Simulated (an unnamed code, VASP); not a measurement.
## CsCaH3: VASP beside the unnamed code

INCAR

```
SYSTEM = CsCaH3
PREC = Accurate
ENCUT = 520
EDIFF = 1E-6
ISMEAR = 0
SIGMA = 0.05
LREAL = .False.
LASPH = .True.
NELM = 80
ALGO = Normal
ISIF = 2
LWAVE = .False.
LCHARG = .False.
GGA = CA
NBANDS = 19
```

Contents of KPOINTS:

```
regular mesh
0
Gamma
  6 6 6
  0 0 0
```

POSCAR

```
CsCaH3
1.0
    4.4766783074      0.0000000000      0.0000000000
    0.0000000000      4.4766783074      0.0000000000
    0.0000000000      0.0000000000      4.9243461381
Cs Ca H
1 1 3
Direct
    0.0000000000      0.0000000000      0.0000000000
    0.5000000000      0.5000000000      0.5000000000
    0.5000000000      0.0000000000      0.5000000000
    0.0000000000      0.5000000000      0.5000000000
    0.5000000000      0.5000000000      0.0000000000
```

Input for the unnamed code:

```yaml
crystal:
  lattice:
    - [4.4766783074, 0.0, 0.0]
    - [0.0, 4.4766783074, 0.0]
    - [0.0, 0.0, 4.9243461381]
  atoms:
    - { symbol: Cs, position: [0.0, 0.0, 0.0] }
    - { symbol: Ca, position: [0.5, 0.5, 0.5] }
    - { symbol: H, position: [0.5, 0.0, 0.5] }
    - { symbol: H, position: [0.0, 0.5, 0.5] }
    - { symbol: H, position: [0.5, 0.5, 0.0] }
basis:
  ecutwfc: 420
kpoints:
  mp_grid: { grid: [6, 6, 6] }
hamiltonian:
  xc: lda
scf:
  occupations: { method: gaussian, width: 0.05 }
output:
  forces: true
  stress: true
  eigenvalues: true
```

Alike in both runs: task single point; functional LDA; k mesh 6 × 6 × 6; occupations gaussian, width 0.05 eV; no spin polarisation.

|  | VASP | unnamed code |
| --- | --- | --- |
| version | VASP 6.6.1 | unnamed code |
| potentials or method | VASP PAW LDA potentials, release 64 (Cs_sv, Ca_sv, H) | scalar-relativistic, plane waves, PAW |
| plane-wave cutoff (eV) | 520 | 420 |
| valence electrons in the cell | 22 | 22 |

|  | VASP | unnamed code | unnamed code less VASP |
| --- | --- | --- | --- |
| gap on the k mesh at the Fermi level (eV) | 2.61 | 2.62 | +0.016 |
| least direct gap on the mesh (eV) | 2.69 | 2.71 | +0.015 |
| pressure (GPa) | -2.1 | -2.1 | -0.05 |
| traceless stress, the component that is largest in VASP (GPa) | -2.18 | -2.15 | +0.027 |

LDA's correlation is that of Perdew and Zunger in VASP and of Perdew and Wang (1992) in the unnamed code.

Neither program's run includes spin-orbit coupling.
